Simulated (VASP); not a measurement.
PdSeO: single point with LDA

The system is PdSeO, a slab with vacuum.

```
CELL_PARAMETERS angstrom
3.33417 0.00000 0.00000
-1.66709 2.88748 0.00000
0.00000 0.00000 29.35268
ATOMIC_POSITIONS crystal
Pd 0.00000 0.00000 0.31170
O 0.33333 0.66667 0.34279
Se 0.66667 0.33333 0.26536
```

- Program: VASP 6.6.1
- Task: single point
- Functional: LDA
- Potentials or basis: VASP PAW LDA potentials, release 64 (Pd, O, Se)
- Cutoff: 520 eV
- k mesh: 12 × 12 × 1
- Occupations: fermi-dirac, width 0.02 eV
- Spin: no spin polarisation
- Dipole correction: yes
- Further INCAR settings: ALGO = Normal; EDIFF = 1e-06; NBANDS = 18

```
Largest force          : 0.063 eV/Å
Band gap on the k mesh : 0.32 eV (least direct gap 0.95 eV)
```

Forces on the atoms (eV/Å):
```
Pd   0.000  0.000  0.052
O    0.000  0.000  0.011
Se   0.000  0.000 -0.063
```

Levels at points of the mesh, in eV from the valence-band top:
```csv
k point,band 7,band 8,band 9,band 10,band 11,band 12,band 13,band 14,band 15,band 16
"(0.00, 0.00, 0.00)",-3.11,-1.97,-0.43,-0.43,-0.38,2.84,2.84,4.41,5.44,5.97
"(0.50, 0.00, 0.00)",-2.91,-2.73,-1.90,-1.86,-0.92,1.74,2.33,6.00,6.86,8.88
```

It took 97 s on 1 thread of AMD EPYC 9R45 96-Core Processor (Zen 5), with other jobs on the host, peak memory 0.36 GiB.
